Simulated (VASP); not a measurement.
# Hf (Im-3m) in VASP: single point with PBEsol

Aim: the single point of Hf with PBEsol.

Everything below comes from runs of VASP 6.6.1. Logs are shortened: lines on timing, memory, paths and dates and some standing lists are left out, and cuts for length are marked.

### 1 The cell of the first run

Symmetry: Im-3m, No. 229, cubic system. The conventional cell has a = 4.368 Å, b = 4.368 Å, c = 4.368 Å, α = 90.00°, β = 90.00°, γ = 90.00°. Hf (site symmetry m-3m) has 14 Hf at 3.78 to 4.37 Å within 5.0 Å.

This isn't the form of Hf at room conditions, which is hcp.

### 2 Single point, PBEsol

Contents of POSCAR:

```
Hf
1.0
   -2.1838900000      2.1838900000      2.1838900000
    2.1838900000     -2.1838900000      2.1838900000
    2.1838900000      2.1838900000     -2.1838900000
Hf
1
Direct
    0.0000000000      0.0000000000      0.0000000000
```

Contents of INCAR.step1:

```
PREC = Accurate
ENCUT = 400
EDIFF = 1E-6
ISMEAR = 0
SIGMA = 0.0357
LREAL = False
LASPH = True
NELM = 120
ALGO = Normal
ISIF = 2
LWAVE = False
LCHARG = True
LMAXMIX = 4
GGA = PS
NBANDS = 11
GGA_COMPAT = False
NEDOS = 2001
LORBIT = 11
```

Contents of KPOINTS.step1:

```
Automatic mesh
0
Gamma
  11 11 11
```

Contents of INCAR.step2:

```
PREC = Accurate
ENCUT = 400
EDIFF = 1E-6
ISMEAR = -5
SIGMA = 0.0357
LREAL = False
LASPH = True
NELM = 120
ALGO = Normal
ISIF = 2
LWAVE = False
LCHARG = False
LMAXMIX = 4
GGA = PS
LORBIT = 11
NBANDS = 11
NEDOS = 1001
ICHARG = 11
GGA_COMPAT = False
```

Contents of KPOINTS.step2:

```
Automatic mesh
0
Gamma
  17 17 17
```

Potentials or basis: VASP PAW PBE potentials, release 64 (Hf_pv).

The run is started by

```console
> cat potpaw_PBE.64/Hf_pv/POTCAR > POTCAR
> cp INCAR.step1 INCAR
> cp KPOINTS.step1 KPOINTS
> mpirun -np 1 vasp_std > vasp.out
> cp INCAR.step2 INCAR
> cp KPOINTS.step2 KPOINTS
> mpirun -np 1 vasp_std > vasp.out
```

OUTCAR:

```text
PREC = Accurate
   ENCUT = 400
   EDIFF = 1E-6
   ISMEAR = -5
   LREAL = False
   LASPH = True
   NELM = 120
   ISIF = 2
   GGA = PS
   LORBIT = 11
   ICHARG = 11

 ion  position               nearest neighbor table
   1  0.000  0.000  0.000-

  LATTYP: Found a body centered cubic cell.
 ALAT       =     4.3677800000

  Lattice vectors:

 A1 = (  -2.1838900000,   2.1838900000,   2.1838900000)
 A2 = (   2.1838900000,  -2.1838900000,   2.1838900000)
 A3 = (   2.1838900000,   2.1838900000,  -2.1838900000)

Analysis of symmetry for initial positions (statically):
=====================================================================
 Subroutine PRICEL returns:
 Original cell was already a primitive cell.

 Routine SETGRP: Setting up the symmetry group for a
 body centered cubic supercell.

 Subroutine GETGRP returns: Found 48 space group operations
 (whereof 48 operations were pure point group operations)
 out of a pool of 48 trial point group operations.

The static configuration has the point symmetry O_h .

Analysis of symmetry for dynamics (positions and initial velocities):
=====================================================================
 Subroutine PRICEL returns:
 Original cell was already a primitive cell.

 Routine SETGRP: Setting up the symmetry group for a
 body centered cubic supercell.

 Subroutine GETGRP returns: Found 48 space group operations
 (whereof 48 operations were pure point group operations)
 out of a pool of 48 trial point group operations.

The dynamic configuration has the point symmetry O_h .

 Subroutine INISYM returns: Found 48 space group operations
 (whereof 48 operations are pure point group operations),
 and found     1 'primitive' translations

----------------------------------------------------------------------------------------

                                     Primitive cell

  volume of cell :      41.6632

  direct lattice vectors                    reciprocal lattice vectors
    -2.183890000  2.183890000  2.183890000     0.000000000  0.228949260  0.228949260
     2.183890000 -2.183890000  2.183890000     0.228949260  0.000000000  0.228949260
     2.183890000  2.183890000 -2.183890000     0.228949260  0.228949260  0.000000000

  length of vectors
     3.782608438  3.782608438  3.782608438     0.323783149  0.323783149  0.323783149

  position of ions in fractional coordinates (direct lattice)
     0.000000000  0.000000000  0.000000000

  ion indices of the primitive-cell ions
   primitive index   ion index
                 1           1

----------------------------------------------------------------------------------------

 KPOINTS: Automatic mesh

Automatic generation of k-mesh.
 Grid dimensions read from file:
 generate k-points for:   17   17   17

 Generating k-lattice:

  Cartesian coordinates                     Fractional coordinates (reciprocal lattice)
     0.000000000  0.013467604  0.013467604     0.058823529  0.000000000  0.000000000
     0.013467604  0.000000000  0.013467604     0.000000000  0.058823529  0.000000000
     0.013467604  0.013467604  0.000000000     0.000000000  0.000000000  0.058823529

  Length of vectors
     0.019046068  0.019046068  0.019046068

  Shift w.r.t. Gamma in fractional coordinates (k-lattice)
     0.000000000  0.000000000  0.000000000

 TETIRR: Found   5734 inequivalent tetrahedra from    29478

 Subroutine IBZKPT returns following result:
 ===========================================

 Found    165 irreducible k-points:

 Following reciprocal coordinates:
            Coordinates               Weight
  0.000000  0.000000  0.000000      1.000000
  0.058824  0.000000  0.000000     12.000000
  0.117647  0.000000  0.000000     12.000000
  0.176471  0.000000  0.000000     12.000000
  0.235294  0.000000  0.000000     12.000000
  0.294118  0.000000  0.000000     12.000000
[... 16 lines left out ...]
  0.411765  0.117647  0.000000     48.000000
  0.176471  0.176471  0.000000     24.000000
 [... further k-points ...]
   k-points           NKPTS =    165   k-points in BZ     NKDIM =    165   number of bands    NBANDS=     11
   number of dos      NEDOS =   1001   number of ions     NIONS =      1
   total plane-waves  NPLWV =  21952
   dimension x,y,z NGX =    28 NGY =   28 NGZ =   28
   dimension x,y,z NGXF=    56 NGYF=   56 NGZF=   56
   ions per type =               1
   NGX,Y,Z   is equivalent  to a cutoff of  12.31, 12.31, 12.31 a.u.
   NGXF,Y,Z  is equivalent  to a cutoff of  24.61, 24.61, 24.61 a.u.
 SYSTEM =  unknown system
   PREC   = accura    normal or accurate (medium, high low for compatibility)
   ISTART =      0    job   : 0-new  1-cont  2-samecut
   ICHARG =     11    charge: 1-file 2-atom 10-const
   ISPIN  =      1    spin polarized calculation?
   LNONCOLLINEAR =      F non collinear calculations
   LSORBIT =      F    spin-orbit coupling
   LASPH  =      T    aspherical Exc in radial PAW
   ENCUT  =  400.0 eV  29.40 Ry    5.42 a.u.   6.17  6.17  6.17*2*pi/ulx,y,z
   NELM   =    120;   NELMIN=  2; NELMDL=  0     # of ELM steps
   EDIFF  = 0.1E-05   stopping-criterion for ELM
   LREAL  =      F    real-space projection
   EDIFFG = 0.1E-04   stopping-criterion for IOM
   NSW    =      0    number of steps for IOM
   IBRION =     -1    ionic relax: 0-MD 1-quasi-New 2-CG
   NFREE  =      0    steps in history (QN), initial steepest desc. (CG)
   ISIF   =      2    stress and relaxation
   ISYM   =      2    0-nonsym 1-usesym 2-fastsym
   POTIM  = 0.5000    time-step for ionic-motion
   TEBEG  =    0.0;   TEEND  =   0.0 temperature during run
   PSTRESS=    0.0 pullay stress
   NELECT =      10.0000    total number of electrons
   NUPDOWN=      -1.0000    fix difference up-down
   EMIN   =  10.00;   EMAX   =-10.00  energy-range for DOS
   EFERMI =   0.00;   METHOD = LEGACY
   ISMEAR =    -5;   SIGMA  =   0.04  broadening in eV -4-tet -1-fermi 0-gaus
   EFERMI_NEDOS =   21; number of points for ismear=-14 and -15
   IALGO  =     38    algorithm
   IMIX   =      4    mixing-type and parameters
     AMIX     =   0.40;   BMIX     =  1.00
     AMIX_MAG =   1.60;   BMIX_MAG =  1.00
  volume/ion in A,a.u.               =      41.66       281.16
  Fermi-wavevector in a.u.,A,eV,Ry     =   1.017398  1.922603 14.083364  1.035098
  Thomas-Fermi vector in A             =   2.150796
   LORBIT       =     11    0 simple, 1 ext, 2 COOP (PROOUT), +10 PAW based schemes
   GGA     = PS    functional components
   LHFCALC =     F    Hartree Fock is set to
   AEXX    =    0.0000 exact exchange contribution
   IVDW    =     0    specifies the selected vdW correction
   LEPSILON=     F    determine dielectric tensor
   LRPA    =     F    only Hartree local field effects (RPA)
 non-spin polarized calculation
 Fermi weights with tetrahedron method with Bloechl corrections
  energy-cutoff  :      400.00
  volume of cell :       41.66
 maximum number of plane-waves:       769
 NGX is ok and might be reduce to    28

 number of electron      10.0000003 magnetization

 Free energy of the ion-electron system (eV)
  ---------------------------------------------------
  ext. energy  EPLUGINS =         0.00000000
  ---------------------------------------------------
  free energy    TOTEN  =        -7.99812137 eV

  energy without entropy =       -7.99812137  energy(sigma->0) =       -7.99812137

 E-fermi :   1.1527     XC(G=0):  -8.8526

 val. band max:        1.1543699735   @ k =  -0.4118   0.4118   0.0588
 cond. band min:       1.1514847296   @ k =   0.2941   0.0588   0.0588
 fundamental gap:     -0.0028852439
 Fermi energy:         1.1526927925

 k-point     1 :       0.0000    0.0000    0.0000
  band No.  band energies     occupation
      1     -30.8956      2.00000
      2     -30.8956      2.00000
      3     -30.8956      2.00000
      4      -3.9214      2.00000
      5       1.9099      0.00000
      6       1.9099      0.00000
      7       1.9099      0.00000
      8       3.2399      0.00000
      9       3.2399      0.00000
     10      11.6906      0.00000
     11      11.6914      0.00000

 k-point     2 :       0.0588    0.0000    0.0000
  band No.  band energies     occupation
      1     -30.8982      2.00000
      2     -30.8966      2.00000
      3     -30.8956      2.00000
      4      -3.8530      2.00000
      5       1.8755      0.00000
      6       1.8993      0.00000
      7       1.9659      0.00000
      8       3.1945      0.00000
      9       3.2417      0.00000
     10      11.7247      0.00000
     11      11.7456      0.00000

 k-point     3 :       0.1176    0.0000    0.0000
  band No.  band energies     occupation
      1     -30.9058      2.00000
      2     -30.8993      2.00000
      3     -30.8955      2.00000
      4      -3.6504      2.00000
      5       1.7797      0.00000
      6       1.8539      0.00000
      7       2.1318      0.00000
      8       3.0921      0.00000
      9       3.2487      0.00000
     10      11.5413      0.00000
     11      11.7327      0.00000

 k-point     4 :       0.1765    0.0000    0.0000
  band No.  band energies     occupation
      1     -30.9172      2.00000
      2     -30.9036      2.00000
      3     -30.8953      2.00000
      4      -3.3216      2.00000
      5       1.6412      0.00000
      6       1.7453      0.00000
      7       2.4015      0.00000
      8       3.0077      0.00000
      9       3.2649      0.00000
     10      10.4422      0.00000
     11      11.3300      0.00000
[... 239 lines left out ...]
 k-point    22 :       0.3529    0.1176   -0.0000
  band No.  band energies     occupation
      1     -30.9651      2.00000
      2     -30.9243      2.00000
      3     -30.8986      2.00000
      4      -1.1269      2.00000
      5       1.0498      2.01827
      6       1.1318      1.35931
      7       3.0096      0.00000
      8       3.4355      0.00000
      9       4.2983      0.00000
     10       5.3805      0.00000
     11       8.7871      0.00000

 k-point    23 :       0.4118    0.1176    0.0000
  band No.  band energies     occupation
      1     -30.9692      2.00000
      2     -30.9266      2.00000
      3     -30.8986      2.00000
      4      -0.8238      2.00000
      5       1.0450      2.00001
      6       1.1051      2.02976
      7       2.9451      0.00000
      8       3.4995      0.00000
      9       4.5849      0.00000
     10       4.8327      0.00000
     11       8.4764      0.00000

 k-point    24 :       0.1765    0.1765    0.0000
  band No.  band energies     occupation
      1     -30.9450      2.00000
      2     -30.9129      2.00000
      3     -30.9004      2.00000
      4      -2.2230      2.00000
      5       1.2695     -0.03839
      6       1.3566     -0.02065
      7       2.8926      0.00000
      8       3.3485      0.00000
      9       3.4158      0.00000
     10       7.6952      0.00000
     11       9.7113      0.00000

 [... further k-points ...]

------------------------ aborting loop because EDIFF is reached ----------------------------------------

  FORCE on cell =-STRESS in cart. coord.  units (eV):
  Direction    XX          YY          ZZ          XY          YZ          ZX
  --------------------------------------------------------------------------------------
  -------------------------------------------------------------------------------------
  Total       -5.5475965     -5.5475965     -5.5475965     -0.0000000     -0.0000000      0.0000000
  in kB     -213.3355234   -213.3355234   -213.3355234     -0.0000000     -0.0000000      0.0000000
  external PRESSURE =    -213.3355234 kB  Pullay stress =       0.0000000 kB

 VOLUME and BASIS-vectors are now :
 -----------------------------------------------------------------------------
  energy-cutoff  :      400.00
  volume of cell :       41.66
      direct lattice vectors                 reciprocal lattice vectors
    -2.183890000  2.183890000  2.183890000     0.000000000  0.228949260  0.228949260
     2.183890000 -2.183890000  2.183890000     0.228949260  0.000000000  0.228949260
     2.183890000  2.183890000 -2.183890000     0.228949260  0.228949260  0.000000000

 POSITION                                       TOTAL-FORCE (eV/Angst)
 -----------------------------------------------------------------------------------
      0.00000      0.00000      0.00000        -0.000000     -0.000000     -0.000000
 -----------------------------------------------------------------------------------
    total drift:                                0.000000     -0.000000     -0.000000

  FREE ENERGIE OF THE ION-ELECTRON SYSTEM (eV)
  ---------------------------------------------------
  free  energy   TOTEN  =        -7.9981213689 eV

  energy  without entropy=       -7.9981213689  energy(sigma->0) =       -7.99812137

 total charge

# of ion       s       p       d       tot
------------------------------------------
    1        0.324   6.152   1.144   7.621
```

Wall time 36 s (1 thread of Intel Xeon 8481C, shared host); peak memory 0.18 GiB.

What came out:

| Quantity | Value |
| --- | --- |
| Valence electrons inside the program's atomic spheres | Hf 7.62 |

Caveat: the PAW data sets were made with another functional, which shifts forces and pressure a little; spin-orbit coupling is left out, which moves the levels of the heavy elements.
